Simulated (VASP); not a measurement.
## Hf7SiO15 (a cell with a defect): relaxation of the atoms with PBE

System: Hf7SiO15 (a cell with a defect).

```xyz
23
Lattice="-3.6048 3.6048 5.2647 3.6048 -3.6048 5.2647 3.6048 3.6048 -5.2647" Properties=species:S:1:pos:R:3 pbc="T T T"
Hf    1.8024    1.8024   -2.6324
Hf    1.8024   -1.8024    2.6324
Hf   -1.8024    1.8024    2.6324
Hf    0.0000    0.0000    0.0000
Hf    3.6048    0.0000    0.0000
Hf    0.0000    3.6048    0.0000
Hf    0.0000    0.0000    5.2647
Si    1.8024    1.8024    2.6324
O     3.6048    1.8024   -1.6149
O     3.6048   -1.8024    3.6498
O     3.6048    1.8024    3.6498
O     1.8024    3.6048   -1.0174
O     1.8024    0.0000    4.2473
O    -1.8024    3.6048    4.2473
O     1.8024    3.6048    4.2473
O     1.8024    0.0000    1.6149
O     5.4072    0.0000    1.6149
O     1.8024    3.6048    1.6149
O     1.8024    0.0000    6.8796
O     0.0000    1.8024    1.0174
O     3.6048    1.8024    1.0174
O     0.0000    5.4072    1.0174
O     0.0000    1.8024    6.2821
```

```json
{
  "Program": "VASP 6.6.1",
  "Task": "relaxation of the atoms",
  "Functional": "PBE",
  "Potentials or basis": "VASP PAW PBE potentials, release 64 (Hf_pv, Si, O)",
  "Cutoff": "520 eV",
  "k mesh": "1 × 1 × 1, shifted",
  "Occupations": "fermi-dirac, width 0.01 eV",
  "Spin": "no spin polarisation",
  "Dipole correction": "no",
  "Further INCAR settings": "ALGO = Normal; EDIFF = 1e-07; IBRION = 2; EDIFFG = -0.02; NSW = 90"
}
```

- Energy gained by relaxing: 92.6 meV/atom
- Ionic steps: 29
- Pressure after relaxing: -9.0 GPa
- Largest force after relaxing: 0.018 eV/Å

Forces on the atoms (eV/Å):
```
Hf  -0.011  0.000  0.004
Hf  -0.001  0.000 -0.005
Hf   0.002  0.000  0.006
Hf   0.005  0.004 -0.003
Hf  -0.008 -0.008 -0.002
Hf   0.005 -0.004 -0.003
Hf  -0.008  0.008 -0.002
Si   0.003  0.000  0.010
O    0.009  0.000  0.015
O    0.001  0.000 -0.015
O    0.001  0.000  0.001
O    0.005 -0.006 -0.002
O   -0.002  0.007  0.001
O    0.005  0.006 -0.002
O   -0.002 -0.007  0.001
O   -0.002  0.000  0.002
O    0.008  0.005 -0.008
O   -0.002  0.000  0.002
O    0.008 -0.005 -0.008
O   -0.005  0.000  0.005
O    0.007  0.000  0.005
O   -0.012  0.000  0.005
O   -0.005  0.000 -0.004
```

Stress tensor (GPa, compression positive):
```
 -8.83   0.00   2.28
  0.00  -7.95   0.00
  2.28   0.00 -10.14
```

Step by step:
| step | energy change (eV) | largest force (eV/Å) | pressure (GPa) |
| --- | --- | --- | --- |
| 1 | 0.0000 | 1.9476 | -7.84 |
| 2 | -0.7485 | 1.1924 | -6.44 |
| 3 | -0.7620 | 1.4437 | -6.12 |
| 4 | -1.2253 | 0.9293 | -6.12 |
| 5 | -1.2490 | 1.0786 | -5.99 |
| 6 | -1.5560 | 0.8774 | -6.07 |
| 7 | -1.5858 | 0.9786 | -5.93 |
| 8 | -1.8442 | 0.5720 | -6.52 |
| 9 | -1.8615 | 0.7771 | -6.60 |
| 10 | -1.9794 | 0.7597 | -7.56 |
| 11 | -1.9794 | 0.7896 | -7.58 |
| 12 | -2.0541 | 0.4394 | -8.03 |
| 13 | -2.0541 | 0.4392 | -8.03 |
| 14 | -2.0886 | 0.3072 | -8.45 |
| 15 | -2.0886 | 0.3005 | -8.45 |
| 16 | -2.1119 | 0.3547 | -8.83 |
| 17 | -2.1121 | 0.3914 | -8.85 |
| 18 | -2.1202 | 0.2316 | -8.96 |
| 19 | -2.1207 | 0.1486 | -8.95 |
| 20 | -2.1262 | 0.0983 | -8.98 |
| 21 | -2.1263 | 0.1145 | -8.99 |
| 22 | -2.1288 | 0.0693 | -8.95 |
| 23 | -2.1288 | 0.0738 | -8.95 |
| 24 | -2.1299 | 0.0644 | -8.96 |
| 25 | -2.1299 | 0.0517 | -8.96 |
| 26 | -2.1305 | 0.0422 | -8.97 |
| 27 | -2.1305 | 0.0404 | -8.97 |
| 28 | -2.1307 | 0.0238 | -8.97 |
| 29 | -2.1307 | 0.0176 | -8.97 |

Final structure:
```
CELL_PARAMETERS angstrom
-3.60477 3.60477 5.26471
3.60477 -3.60477 5.26471
3.60477 3.60477 -5.26471
ATOMIC_POSITIONS crystal
Hf 0.00090 0.00654 0.50564
Hf 0.00239 0.50544 0.00305
Hf 0.48760 0.97696 0.98936
Hf 0.00021 0.99632 0.00109
Hf 0.00922 0.50534 0.50936
Hf 0.49523 0.99632 0.49611
Hf 0.49598 0.50534 0.99612
Si 0.50825 0.49589 0.48764
O 0.10394 0.33947 0.73553
O 0.10279 0.87499 0.27221
O 0.59096 0.79952 0.70855
O 0.43451 0.15607 0.79536
O 0.36601 0.65817 0.21094
O 0.86071 0.15607 0.22156
O 0.94723 0.65817 0.79217
O 0.20823 0.42033 0.30666
O 0.12567 0.89508 0.72919
O 0.61367 0.42033 0.71210
O 0.66589 0.89508 0.26941
O 0.34364 0.05208 0.20844
O 0.34455 0.64009 0.79554
O 0.85060 0.14015 0.78955
O 0.84520 0.55964 0.21444
```

Levels at points of the mesh, in eV from the Fermi level:
```csv
k point,band 79,band 80,band 81,band 82,band 83,band 84,band 85,band 86
"(0.25, 0.25, 0.25)",-2.58,-2.44,-2.30,-0.24,2.15,2.23,2.35,2.38
```

Run time: 23 min on 1 thread of Oxide Virtual Turin-like Processor (shared host), peak memory 0.43 GiB.

Caveat: the k points lie up to 1.06 Å⁻¹ apart, too coarse for converged energies, forces and pressures; spin-orbit coupling is left out, which moves the levels of the heavy elements.
